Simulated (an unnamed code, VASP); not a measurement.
One calculation of Pt, two programs

INCAR

```
SYSTEM = Pt
ALGO = Normal
EDIFF = 1E-6
ENCUT = 520
GGA = CA
ISIF = 2
ISMEAR = 0
LASPH = .TRUE.
LCHARG = .TRUE.
LELF = .TRUE.
LREAL = .FALSE.
LVHAR = .TRUE.
LWAVE = .FALSE.
NBANDS = 11
NELM = 100
PREC = Accurate
SIGMA = 0.15
```

KPOINTS

```
k-points
0
G
  22 22 22
  0 0 0
```

File POSCAR:

```
Pt
1.0
   -1.5366934000      1.5366934000      1.6079833000
    1.5366934000     -1.5366934000      1.6079833000
    1.5366934000      1.5366934000     -1.6079833000
Pt
1
Direct
    0.0000000000      0.0000000000      0.0000000000
```

Input for the unnamed code:

```yaml
crystal:
  lattice:
    - [-1.5366934, 1.5366934, 1.6079833]
    - [1.5366934, -1.5366934, 1.6079833]
    - [1.5366934, 1.5366934, -1.6079833]
  atoms:
    - { symbol: Pt, position: [0.0, 0.0, 0.0] }
basis:
  ecutwfc: 520.0
kpoints:
  mp_grid: { grid: [22, 22, 22] }
hamiltonian:
  xc: lda
scf:
  occupations: { method: gaussian, width: 0.15 }
output:
  forces: true
  stress: true
  eigenvalues: true
```

Change from the starting cell: strain -0.030 along x and y, +0.015 along z, atoms carried along.

Alike in both runs: task single point; functional LDA; k mesh 22 × 22 × 22; occupations gaussian, width 0.15 eV; no spin polarisation.

|  | VASP | unnamed code |
| --- | --- | --- |
| version | VASP 6.6.1 | unnamed code |
| potentials or method | VASP PAW LDA potentials, release 64 (Pt) | scalar-relativistic, plane waves, PAW |
| plane-wave cutoff (eV) | 520 | 520 |
| valence electrons in the cell | 10 | 18 |

|  | VASP | unnamed code | unnamed code less VASP |
| --- | --- | --- | --- |
| gap on the k mesh at the Fermi level (eV) | none | none | - |
| pressure (GPa) | -4.4 | -5.1 | -0.68 |
| traceless stress, the component that is largest in VASP (GPa) | 2.97 | 2.98 | +0.009 |

LDA's correlation is that of Perdew and Zunger in VASP and of Perdew and Wang (1992) in the unnamed code. A gap of «none» marks a metal or a gap that the smearing closes. VASP's potentials hold 10 valence electrons a cell and the unnamed code's 18, so a difference there can come from the potentials and not from the codes.

Spin-orbit coupling is off throughout.

Cost of the runs:

|  | unnamed code | VASP |
| --- | --- | --- |
| wall time | 9.1 s | not given |
| run on | 1 thread | 1 core |
| processor | Arm Neoverse V2 | AMD EPYC 7R13 (Zen 3) |
| launch command | `dft run input.yaml --threads 1 --pin off --max-ram 2560MiB --backend cpu --events-out ev --progress --plain --runs-dir out` | `mpirun -np 1 vasp_std > vasp.out` |

Each run was timed once on a shared host, so it is rough. A time includes anything else that the run computed. The unnamed code was a development build. These times show the scale of the cost.
